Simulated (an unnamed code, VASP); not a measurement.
## Two plane-wave programs on InP

Contents of INCAR:

```
SYSTEM = InP
PREC     = Accurate       ! precision mode
ENCUT    = 500            ! plane-wave cutoff, eV
EDIFF    = 1E-6           ! SCF threshold, eV
ISMEAR   = 0              ! smearing method
SIGMA    = 0.02           ! smearing width, eV
LREAL    = .FALSE.        ! projectors in reciprocal space
LASPH    = .TRUE.         ! aspherical terms in the spheres
NELM     = 120            ! most SCF steps
ALGO     = Normal         ! electronic algorithm
ISIF     = 2              ! what is computed and relaxed
LWAVE    = .FALSE.        ! write WAVECAR
LCHARG   = .FALSE.        ! write CHGCAR
GGA      = CA             ! functional
NBANDS   = 16             ! bands
GGA_COMPAT= .FALSE.
```

The input KPOINTS:

```
Automatic mesh
0
G
  10 10 10
  0 0 0
```

File POSCAR:

```
InP
1.0
    0.0000000000      2.9135471974      2.9135471974
    2.9135471974      0.0000000000      2.9135471974
    2.9135471974      2.9135471974      0.0000000000
In P
1 1
Direct
    0.0000000000      0.0000000000      0.0000000000
    0.2500000000      0.2500000000      0.2500000000
```

Input for the unnamed code:

```yaml
crystal:
  lattice:
    - [0.0, 2.9135471974, 2.9135471974]
    - [2.9135471974, 0.0, 2.9135471974]
    - [2.9135471974, 2.9135471974, 0.0]
  atoms:
    - { symbol: In, position: [0.0, 0.0, 0.0] }
    - { symbol: P, position: [0.25, 0.25, 0.25] }
basis:
  ecutwfc: 420
kpoints:
  mp_grid: { grid: [10, 10, 10] }
  band_path:
    path:
      - [[0.0, 0.0, 0.0], [-0.5, -0.5, 0.0], [-0.375, -0.375, 0.25]]
      - [[-0.375, 0.0, 0.375], [0.0, 0.0, 0.0], [0.0, 0.0, 0.5], [-0.5, -0.25, 0.25], [-0.5, -0.5, 0.0]]
    npoints: 10
hamiltonian:
  xc: lda
scf:
  occupations: { method: gaussian, width: 0.02 }
  n_extra_bands: 7
output:
  forces: true
  stress: true
  eigenvalues: true
  write_density: true
  write_potential: true
  elf: true
  volumetric_format: npy
```

Alike in both runs: task single point; functional LDA; k mesh 10 × 10 × 10; occupations gaussian, width 0.02 eV; no spin polarisation.

|  | VASP | unnamed code |
| --- | --- | --- |
| version | VASP 6.6.1 | unnamed code |
| potentials or method | VASP PAW LDA potentials, release 64 (In_d, P) | scalar-relativistic, plane waves, PAW |
| plane-wave cutoff (eV) | 500 | 420 |
| valence electrons in the cell | 18 | 18 |

|  | VASP | unnamed code | unnamed code less VASP |
| --- | --- | --- | --- |
| gap on the k mesh at the Fermi level (eV) | 0.61 | 0.58 | -0.029 |
| least direct gap on the mesh (eV) | 0.61 | 0.58 | -0.029 |
| pressure (GPa) | 0.0 | 0.0 | -0.02 |

LDA's correlation is that of Perdew and Zunger in VASP and of Perdew and Wang (1992) in the unnamed code.

Cost of the runs:

- unnamed code: 7.8 s of wall time on 1 thread of an Intel Xeon at 2.7 GHz, started by `dft run input.yaml --threads 1 --pin off --max-ram 3072MiB --backend cpu --events-out ev --progress --plain --runs-dir out`.

Each run was timed once on a host shared with other jobs, which can slow it. A time includes anything else that the run computed. The unnamed code was a development build. These times show the scale of the cost.
